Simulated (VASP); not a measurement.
Crystal: HPbNO4.

```
H Pb N O
1.0
     4.19923    0.11117    0.16817
     1.91600    3.89132    0.12568
     1.76085    1.25259    6.37266
H Pb N O
1 1 1 4
Direct
  0.89145 0.68202 0.62796
  0.14426 0.92872 0.88352
  0.25670 0.28861 0.30171
  0.83108 0.65056 0.78405
  0.38694 0.22380 0.11295
  0.31104 0.03576 0.45856
  0.07726 0.60633 0.32275
```

Program: VASP 6.6.1. Alike in all runs: task single point; no spin polarisation; cell as given; smearing fermi-dirac 0.05 eV.

Task: Order these runs on this cell by their pressure, lowest first.
A. level LDA; potentials or basis VASP PAW LDA potentials, release 64 (H, Pb_d, N, O); k mesh 7 × 7 × 5; cutoff (eV) 520
B. level HSE06; potentials or basis VASP PAW PBE potentials, release 64 (H, Pb_d, N, O); k mesh 3 × 3 × 2; cutoff (eV) 520; grid for exact exchange (PRECFOCK) Fast; share of exact exchange 0.25; screening parameter 0.2079 1/Å
C. level PBE; potentials or basis VASP PAW PBE potentials, release 64 (H, Pb_d, N, O); k mesh 4 × 4 × 2; cutoff (eV) 520
D. level revPBE; potentials or basis VASP PAW PBE potentials, release 64 (H, Pb_d, N, O); k mesh 7 × 7 × 5; cutoff (eV) 520
E. level B3LYP; potentials or basis VASP PAW PBE potentials, release 64 (H_h, Pb_d, N_h, O_h); k mesh 3 × 3 × 2; cutoff (eV) 1000; grid for exact exchange (PRECFOCK) Normal; share of exact exchange 0.2

Result: A (-5.0 GPa), B (-3.3 GPa), E (-1.6 GPa), C (0.6 GPa), D (2.6 GPa).

Caveats: some runs use coarse meshes; the standard files for N, O and F lose accuracy on very short bonds (at least some runs); the PAW data sets were made with another functional, which shifts forces and pressure a little (at least some runs); the cell stands under tension (at least some runs).

Wall-clock times with 7 atoms in the input: PBE single point, 25 s; LDA single point, 2.4 min; revPBE single point, 9.7 min; HSE06 single point, 13 min; B3LYP single point, 60 min. They ran on one MPI rank of various Intel Xeon processors. Launch command: `mpirun -np 1 vasp_std > vasp.out`. The times give a sense of scale, and aren't a controlled comparison. The hosts were shared with other jobs, which can slow a run.
